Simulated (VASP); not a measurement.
# Na (P6_3/mmc) in VASP: further runs, part 2 of 2

VASP 6.6.1. The steps go on from the part before.

## Step 3: Relaxation of cell and atoms, LDA

This run uses another cell than the first one, of 37.81 Å³/atom.

Input file INCAR:

```
PREC = Accurate
ENCUT = 500
EDIFF = 1E-7
ISMEAR = 1
SIGMA = 0.15
LREAL = False
LASPH = True
NELM = 120
ALGO = Normal
ISIF = 3
LWAVE = False
LCHARG = False
IBRION = 2
NSW = 80
EDIFFG = -0.01
GGA_COMPAT = False
NELMIN = 4
```

Input file KPOINTS:

```
Automatic mesh
0
Gamma
  9 9 5
```

Input file POSCAR:

```
Na
1.0
    3.7670000000      0.0000000000      0.0000000000
   -1.8835000000      3.2623180000      0.0000000000
    0.0000000000      0.0000000000      6.1540000000
Na
2
Direct
    0.3333333333      0.6666666667      0.2500000000
    0.6666666667      0.3333333333      0.7500000000
```

Potentials or basis: VASP PAW LDA potentials, release 64 (Na_pv).

The run is started by

```bash
$ cat potpaw_LDA.64/Na_pv/POTCAR > POTCAR
$ mpirun -np 1 vasp_std > vasp.out
```

OUTCAR:

```text
PREC = Accurate
   ENCUT = 500
   EDIFF = 1E-7
   ISMEAR = 1
   LREAL = False
   LASPH = True
   NELM = 120
   ISIF = 3
   IBRION = 2
   NSW = 80
   EDIFFG = -0.01
   NELMIN = 4

 ion  position               nearest neighbor table
   1  0.333  0.667  0.250-
   2  0.667  0.333  0.750-

  LATTYP: Found a hexagonal cell.
 ALAT       =     3.7670000000
 C/A-ratio  =     1.6336607380

  Lattice vectors:

 A1 = (   3.7670000000,   0.0000000000,   0.0000000000)
 A2 = (  -1.8835000000,   3.2623180000,   0.0000000000)
 A3 = (   0.0000000000,   0.0000000000,   6.1540000000)

Analysis of symmetry for initial positions (statically):
=====================================================================
 Subroutine PRICEL returns:
 Original cell was already a primitive cell.

 Routine SETGRP: Setting up the symmetry group for a
 hexagonal supercell.

 Subroutine GETGRP returns: Found 24 space group operations
 (whereof 12 operations were pure point group operations)
 out of a pool of 24 trial point group operations.

The static configuration has the point symmetry D_3d.
 The point group associated with its full space group is D_6h.

Analysis of symmetry for dynamics (positions and initial velocities):
=====================================================================
 Subroutine PRICEL returns:
 Original cell was already a primitive cell.

 Routine SETGRP: Setting up the symmetry group for a
 hexagonal supercell.

 Subroutine GETGRP returns: Found 24 space group operations
 (whereof 12 operations were pure point group operations)
 out of a pool of 24 trial point group operations.

The dynamic configuration has the point symmetry D_3d.
 The point group associated with its full space group is D_6h.

 Subroutine INISYM returns: Found 24 space group operations
 (whereof 12 operations are pure point group operations),
 and found     1 'primitive' translations

----------------------------------------------------------------------------------------

                                     Primitive cell

  volume of cell :      75.6274

  direct lattice vectors                    reciprocal lattice vectors
     3.767000000  0.000000000  0.000000000     0.265463233  0.153265255  0.000000000
    -1.883500000  3.262318000  0.000000000     0.000000000  0.306530510  0.000000000
     0.000000000  0.000000000  6.154000000     0.000000000  0.000000000  0.162495938

  length of vectors
     3.767000000  3.767000263  6.154000000     0.306530531  0.306530510  0.162495938

  position of ions in fractional coordinates (direct lattice)
     0.333333333  0.666666667  0.250000000
     0.666666667  0.333333333  0.750000000

  ion indices of the primitive-cell ions
   primitive index   ion index
                 1           1
                 2           2

----------------------------------------------------------------------------------------

 KPOINTS: Automatic mesh

Automatic generation of k-mesh.
 Grid dimensions read from file:
 generate k-points for:    9    9    5

 Generating k-lattice:

  Cartesian coordinates                     Fractional coordinates (reciprocal lattice)
     0.029495915  0.017029473  0.000000000     0.111111111  0.000000000  0.000000000
     0.000000000  0.034058946  0.000000000     0.000000000  0.111111111  0.000000000
     0.000000000  0.000000000  0.032499188     0.000000000  0.000000000  0.200000000

[... 51 lines left out ...]
   LNONCOLLINEAR =      F non collinear calculations
   LSORBIT =      F    spin-orbit coupling
   LASPH  =      T    aspherical Exc in radial PAW
   ENCUT  =  500.0 eV  36.75 Ry    6.06 a.u.   6.87  6.87 11.22*2*pi/ulx,y,z
   NELM   =    120;   NELMIN=  4; NELMDL= -5     # of ELM steps
   EDIFF  = 0.1E-06   stopping-criterion for ELM
   LREAL  =      F    real-space projection
   EDIFFG = -.1E-01   stopping-criterion for IOM
   NSW    =     80    number of steps for IOM
   IBRION =      2    ionic relax: 0-MD 1-quasi-New 2-CG
   NFREE  =      1    steps in history (QN), initial steepest desc. (CG)
   ISIF   =      3    stress and relaxation
   ISYM   =      2    0-nonsym 1-usesym 2-fastsym
   POTIM  = 0.5000    time-step for ionic-motion
   TEBEG  =    0.0;   TEEND  =   0.0 temperature during run
   PSTRESS=    0.0 pullay stress
   NELECT =      14.0000    total number of electrons
   NUPDOWN=      -1.0000    fix difference up-down
   EMIN   =  10.00;   EMAX   =-10.00  energy-range for DOS
   EFERMI =   0.00;   METHOD = LEGACY
   ISMEAR =     1;   SIGMA  =   0.15  broadening in eV -4-tet -1-fermi 0-gaus
   EFERMI_NEDOS =   21; number of points for ismear=-14 and -15
   IALGO  =     38    algorithm
   IMIX   =      4    mixing-type and parameters
     AMIX     =   0.40;   BMIX     =  1.00
     AMIX_MAG =   1.60;   BMIX_MAG =  1.00
  volume/ion in A,a.u.               =      37.81       255.18
  Fermi-wavevector in a.u.,A,eV,Ry     =   0.933020  1.763152 11.844234  0.870527
  Thomas-Fermi vector in A             =   2.059678
   LORBIT       =      0    0 simple, 1 ext, 2 COOP (PROOUT), +10 PAW based schemes
   GGA     = CA    functional components
   LHFCALC =     F    Hartree Fock is set to
   AEXX    =    0.0000 exact exchange contribution
   IVDW    =     0    specifies the selected vdW correction
   LEPSILON=     F    determine dielectric tensor
   LRPA    =     F    only Hartree local field effects (RPA)
 conjugate gradient relaxation of ions
 non-spin polarized calculation
 Methfessel and Paxton  Order N= 1 SIGMA  =   0.15
  energy-cutoff  :      500.00
  volume of cell :       75.63
 maximum number of plane-waves:      1941
 NGX is ok and might be reduce to    28

--------------------------------------- Ionic step        1  -------------------------------------------

 number of electron      14.0000012 magnetization

 Free energy of the ion-electron system (eV)
  ---------------------------------------------------
  ext. energy  EPLUGINS =         0.00000000
  ---------------------------------------------------
  free energy    TOTEN  =        -2.89053566 eV

  energy without entropy =       -2.89137294  energy(sigma->0) =       -2.89081475

------------------------ aborting loop because EDIFF is reached ----------------------------------------

  FORCE on cell =-STRESS in cart. coord.  units (eV):
  Direction    XX          YY          ZZ          XY          YZ          ZX
  --------------------------------------------------------------------------------------
  -------------------------------------------------------------------------------------
  Total       -0.5528985     -0.5528986     -0.2421726     -0.0000000      0.0000000      0.0000000
  in kB      -11.7132273    -11.7132295     -5.1304582     -0.0000000      0.0000000      0.0000000
  external PRESSURE =      -9.5189716 kB  Pullay stress =       0.0000000 kB
[... 203 lines left out ...]
--------------------------------------- Ionic step        7  -------------------------------------------

 number of electron      14.0000000 magnetization

 Free energy of the ion-electron system (eV)
  ---------------------------------------------------
  ext. energy  EPLUGINS =         0.00000000
  ---------------------------------------------------
  free energy    TOTEN  =        -2.92512849 eV

  energy without entropy =       -2.92761359  energy(sigma->0) =       -2.92595686

 E-fermi :   0.5707     XC(G=0):  -7.0416

 val. band max:        0.3727119679   @ k =   0.2222  -0.0000   0.2000
 cond. band min:       0.6657341079   @ k =   0.3333   0.2222   0.0000
 fundamental gap:      0.2930221399
 Fermi energy:         0.5707419795

 k-point     1 :       0.0000    0.0000    0.0000
  band No.  band energies     occupation
      1     -24.4242      2.00000
      2     -24.3837      2.00000
      3     -24.3837      2.00000
      4     -24.3781      2.00000
      5     -24.3781      2.00000
      6     -24.3769      2.00000
      7      -3.0396      2.00000
      8       0.8826     -0.01229
      9       1.2498     -0.00000
     10      11.4056      0.00000
     11      11.4056      0.00000
[... 309 lines left out ...]
 k-point    24 :       0.3333    0.3333    0.2000
  band No.  band energies     occupation
      1     -24.4180      2.00000
      2     -24.4155      2.00000
      3     -24.4155      2.00000
      4     -24.4075      2.00000
      5     -24.3907      2.00000
      6     -24.3907      2.00000
      7       2.1184     -0.00000
      8       2.3623     -0.00000
      9       2.3623     -0.00000
     10       4.3850      0.00000
     11       4.9559      0.00000

 [... further k-points ...]

------------------------ aborting loop because EDIFF is reached ----------------------------------------

  FORCE on cell =-STRESS in cart. coord.  units (eV):
  Direction    XX          YY          ZZ          XY          YZ          ZX
  --------------------------------------------------------------------------------------
  -------------------------------------------------------------------------------------
  Total        0.0046804      0.0046804     -0.0087614     -0.0000000      0.0000000      0.0000000
  in kB        0.1128356      0.1128356     -0.2112220     -0.0000000      0.0000000      0.0000000
  external PRESSURE =       0.0048164 kB  Pullay stress =       0.0000000 kB
[... 17 lines left out ...]
  FREE ENERGIE OF THE ION-ELECTRON SYSTEM (eV)
  ---------------------------------------------------
  free  energy   TOTEN  =        -2.9251284890 eV

  energy  without entropy=       -2.9276135934  energy(sigma->0) =       -2.92595686

 reached required accuracy - stopping structural energy minimisation
```

CONTCAR:

```text
Na
   1.00000000000000
     3.5594458929484523    0.0000000000000000   -0.0000000000000000
    -1.7797229464742261    3.0825708202920752    0.0000000000000000
     0.0000000000000000    0.0000000000000000    6.0569076992102424
  Na
     2
Direct
     0.3333333332999970    0.6666666667000030    0.2500000000000000
     0.6666666667000030    0.3333333332999970    0.7500000000000000

  0.00000000E+00  0.00000000E+00  0.00000000E+00
  0.00000000E+00  0.00000000E+00  0.00000000E+00
```

Run time: 71 s. Hardware: 1 thread of Intel Xeon (Emerald Rapids), shared host; peak memory 0.16 GiB.

Results:

```yaml
Free_energy: -2.9251 eV
Relaxed_volume: 33.23 Å³/atom
Relaxed_cell: a = 3.559 Å, b = 3.559 Å, c = 6.057 Å, α = 90.00°, β = 90.00°, γ = 120.00°
Space_group_after_relaxing_to_0.1_Å: P6_3/mmc (No. 194)
Energy_gained_by_relaxing: 17.3 meV/atom
Ionic_steps: 7
Pressure_after_relaxing: 0.0 GPa
Band_gap_on_the_k_mesh: zero (bands 7 and 8 overlap by 4.10 eV)
```

The path:
```csv
step,energy change (eV),largest force (eV/Å),pressure (GPa),volume (Å³)
1,0.0000,0.0000,-0.95,75.63
2,-0.0144,0.0000,-0.76,73.19
3,-0.0343,0.0000,0.03,66.19
4,-0.0342,0.0000,0.08,66.01
5,-0.0345,0.0000,0.08,66.09
6,-0.0345,0.0000,0.07,66.18
7,-0.0346,0.0000,0.00,66.46
```

Final structure:
```
Na
1.0
     3.55945    0.00000    0.00000
    -1.77972    3.08257    0.00000
     0.00000    0.00000    6.05691
Na
2
Direct
  0.33333 0.66667 0.25000
  0.66667 0.33333 0.75000
```

LDA usually gives volumes a few per cent too small. Zero-point motion and thermal expansion aren't in these numbers.

## Step 4: Single point, PBEsol+D3(BJ)

This run uses another cell than the first one, of 33.01 Å³/atom.

Input file INCAR:

```
SYSTEM = Na
PREC = Accurate
ENCUT = 500
EDIFF = 1E-6
ISMEAR = 1
SIGMA = 0.15
LREAL = .False.
LASPH = .True.
NELM = 120
ALGO = Normal
ISIF = 2
LWAVE = .False.
LCHARG = .False.
GGA = PS
IVDW = 12
NBANDS = 14
GGA_COMPAT = .False.
```

Input file KPOINTS:

```
regular mesh
0
Gamma
  9 9 5
  0 0 0
```

Input file POSCAR:

```
Na
1.0
    3.5541834408      0.0000000000      0.0000000000
   -1.7770917204      3.0780131495      0.0000000000
    0.0000000000      0.0000000000      6.0339806032
Na
2
Direct
    0.3333333333      0.6666666667      0.2500000000
    0.6666666667      0.3333333333      0.7500000000
```

Potentials or basis: VASP PAW PBE potentials, release 64 (Na_pv).

The run is started by

```bash
$ cat potpaw_PBE.64/Na_pv/POTCAR > POTCAR
$ mpirun -np 1 vasp_std > vasp.out
```

OUTCAR:

```text
SYSTEM = Na
   PREC = Accurate
   ENCUT = 500
   EDIFF = 1E-6
   ISMEAR = 1
   LREAL = .False.
   LASPH = .True.
   NELM = 120
   ISIF = 2
   GGA = PS
   IVDW = 12
 IVDW          = 12

 ion  position               nearest neighbor table
   1  0.333  0.667  0.250-
   2  0.667  0.333  0.750-

  LATTYP: Found a hexagonal cell.
 ALAT       =     3.5541834408
 C/A-ratio  =     1.6977122041

  Lattice vectors:

 A1 = (   3.5541834408,   0.0000000000,   0.0000000000)
 A2 = (  -1.7770917204,   3.0780131495,   0.0000000000)
[... 597 lines left out ...]

 Edisp (eV)   -0.34861

 E8    (eV) :    -0.2469

  FORCE on cell =-STRESS in cart. coord.  units (eV):
  Direction    XX          YY          ZZ          XY          YZ          ZX
  --------------------------------------------------------------------------------------
  -------------------------------------------------------------------------------------
  Total      -0.00704    -0.00704    -0.00557     0.00000     0.00000     0.00000
  in kB      -0.17090    -0.17090    -0.13522     0.00000     0.00000     0.00000
  external pressure =       -0.16 kB  Pullay stress =        0.00 kB

 VOLUME and BASIS-vectors are now :
 -----------------------------------------------------------------------------
  energy-cutoff  :      500.00
  volume of cell :       66.01
      direct lattice vectors                 reciprocal lattice vectors
     3.554183441  0.000000000  0.000000000     0.281358578  0.162442451  0.000000000
    -1.777091720  3.078013149  0.000000000     0.000000000  0.324884902  0.000000000
     0.000000000  0.000000000  6.033980603     0.000000000  0.000000000  0.165728077

 POSITION                                       TOTAL-FORCE (eV/Angst)
 -----------------------------------------------------------------------------------
     -0.00000      2.05201      1.50850        -0.000000      0.000000      0.000000
      1.77709      1.02600      4.52549         0.000000      0.000000      0.000000
 -----------------------------------------------------------------------------------
    total drift:                               -0.000000      0.000000     -0.000000

  FREE ENERGIE OF THE ION-ELECTRON SYSTEM (eV)
  ---------------------------------------------------
  free  energy   TOTEN  =        -3.1451039735 eV

  energy  without entropy=       -3.1476122843  energy(sigma->0) =       -3.14594008
```

OSZICAR:

```text
N       E                     dE             d eps       ncg     rms          rms(c)
DAV:   1     0.102714762326E+03    0.10271E+03   -0.75860E+03  1008   0.984E+02
DAV:   2     0.130873537368E+01   -0.10141E+03   -0.10010E+03  1044   0.282E+02
DAV:   3    -0.274619470556E+01   -0.40549E+01   -0.40517E+01  1290   0.633E+01
DAV:   4    -0.280112291770E+01   -0.54928E-01   -0.54924E-01  1140   0.811E+00
DAV:   5    -0.280229771078E+01   -0.11748E-02   -0.11748E-02  1272   0.119E+00    0.355E-01
DAV:   6    -0.279810519839E+01    0.41925E-02   -0.49830E-03  1248   0.111E+00    0.211E-01
DAV:   7    -0.279659384907E+01    0.15113E-02   -0.43093E-03  1242   0.900E-01    0.650E-02
DAV:   8    -0.279649140329E+01    0.10245E-03   -0.45605E-04  1284   0.378E-01    0.369E-03
DAV:   9    -0.279649193695E+01   -0.53367E-06   -0.51261E-06  1152   0.286E-02
   1 F= -.31451040E+01 E0= -.31459401E+01  d E =0.250831E-02
```

It took 10 s on 1 thread of Intel Xeon 8481C, shared host; peak memory 0.19 GiB.

What came out:

| Property | Result |
| --- | --- |
| Free energy | -3.1451 eV |
| Pressure | 0.0 GPa |
| Band gap on the k mesh | zero (bands 7 and 8 overlap by 4.06 eV) |
| Dispersion energy per atom | -0.174 eV |

Caveat: the PAW data sets were made with another functional, which shifts forces and pressure a little.

## Step 5: Relaxation of cell and atoms, BLYP+D3(BJ)

This run uses another cell than the first one, of 37.81 Å³/atom.

Input file INCAR:

```
SYSTEM = Na
  PREC = Accurate
  ENCUT = 500
  EDIFF = 1E-7
  ISMEAR = 1
  SIGMA = 0.15
  LREAL = .FALSE.
  LASPH = .TRUE.
  NELM = 120
  ALGO = Normal
  ISIF = 3
  LWAVE = .FALSE.
  LCHARG = .FALSE.
  GGA = B5
  ALDAX = 1.0
  AGGAX = 1.0
  AGGAC = 1.0
  ALDAC = 0.0
  IVDW = 12
  VDW_S6 = 1.0
  VDW_S8 = 2.6996
  VDW_A1 = 0.4298
  VDW_A2 = 4.2359
  IBRION = 2
  NSW = 80
  EDIFFG = -0.01
  GGA_COMPAT = .FALSE.
  NELMIN = 4
```

Input file KPOINTS:

```
regular mesh
0
G
  9 9 5
  0 0 0
```

Input file POSCAR:

```
Na
1.0
    3.7670000000      0.0000000000      0.0000000000
   -1.8835000000      3.2623180000      0.0000000000
    0.0000000000      0.0000000000      6.1540000000
Na
2
Direct
    0.3333333333      0.6666666667      0.2500000000
    0.6666666667      0.3333333333      0.7500000000
```

The run is started by

```bash
$ cat potpaw_PBE.64/Na_pv/POTCAR > POTCAR
$ mpirun -np 1 vasp_std > vasp.out
```

Run time: 2.4 min. Hardware: 1 thread of Intel Xeon 8481C, shared host; peak memory 0.2 GiB.

Results (log left out):

```yaml
Free_energy: -2.7028 eV
Relaxed_volume: 30.00 Å³/atom
Relaxed_cell: a = 3.440 Å, b = 3.440 Å, c = 5.854 Å, α = 90.00°, β = 90.00°, γ = 120.00°
Space_group_after_relaxing_to_0.1_Å: P6_3/mmc (No. 194)
Energy_gained_by_relaxing: 47.5 meV/atom
Ionic_steps: 8
Pressure_after_relaxing: 0.0 GPa
Band_gap_on_the_k_mesh: zero (bands 7 and 8 overlap by 4.35 eV)
Dispersion_energy_per_atom: -0.454 eV
```

The path:
| step | energy change (eV) | largest force (eV/Å) | pressure (GPa) | volume (Å³) |
| --- | --- | --- | --- | --- |
| 1 | 0.0000 | 0.0000 | -1.57 | 75.63 |
| 2 | -0.0373 | 0.0000 | -1.36 | 71.63 |
| 3 | -0.0946 | 0.0000 | -0.08 | 60.48 |
| 4 | -0.0948 | 0.0000 | 0.02 | 59.77 |
| 5 | -0.0947 | 0.0000 | 0.09 | 59.48 |
| 6 | -0.0949 | 0.0000 | 0.03 | 59.72 |
| 7 | -0.0950 | 0.0000 | 0.02 | 59.82 |
| 8 | -0.0950 | 0.0000 | -0.02 | 60.01 |

Final structure:
```
Na
1.0
     3.44038    0.00000    0.00000
    -1.72019    2.97946    0.00000
     0.00000    0.00000    5.85389
Na
2
Direct
  0.33333 0.66667 0.25000
  0.66667 0.33333 0.75000
```

Levels at points of the mesh, in eV from the Fermi level:
```tsv
k point	band 4	band 5	band 6	band 7	band 8	band 9	band 10	band 11
(0.00, 0.00, 0.00)	-25.29	-25.29	-25.29	-3.87	0.31	0.73	11.47	11.47
```

Caveat: the volume moved by over 15 % at a fixed basis, so the end points are rough; the PAW data sets were made with another functional, which shifts forces and pressure a little.

## Step 6: Summary

| task | level | potentials or basis | cell | gap on the mesh (eV) | pressure (GPa) | relaxed volume (Å³/atom) |
| --- | --- | --- | --- | --- | --- | --- |
| single point | BLYP+D3(BJ) | VASP PAW PBE potentials, release 64 (Na_pv) | a = 3.443, b = 3.443, c = 5.848 Å, angles 90.0, 90.0, 120.0°, 2 atoms | none | 0.0 | - |
| relaxation of cell and atoms | LDA | VASP PAW LDA potentials, release 64 (Na_pv) | relaxed from a = 3.767, b = 3.767, c = 6.154 Å, angles 90.0, 90.0, 120.0°, 2 atoms | none | 0.0 | 33.23 |
| single point | PBEsol+D3(BJ) | VASP PAW PBE potentials, release 64 (Na_pv) | a = 3.554, b = 3.554, c = 6.034 Å, angles 90.0, 90.0, 120.0°, 2 atoms | none | 0.0 | - |
| relaxation of cell and atoms | BLYP+D3(BJ) | VASP PAW PBE potentials, release 64 (Na_pv) | relaxed from a = 3.767, b = 3.767, c = 6.154 Å, angles 90.0, 90.0, 120.0°, 2 atoms | none | 0.0 | 30.00 |

Alike in all rows: no spin polarisation; k mesh 9 × 9 × 5; cutoff (eV) 500; smearing methfessel-paxton 0.15 eV.

Caveats: the PAW data sets were made with another functional, which shifts forces and pressure a little (at least some runs); the volume moved by over 15 % at a fixed basis, so the end points are rough (at least some runs).

Total energies depend on the potentials used, so only differences within one code and one set of settings carry meaning.

The gap in the log of VASP goes by the Fermi energy; the results here count the filled bands.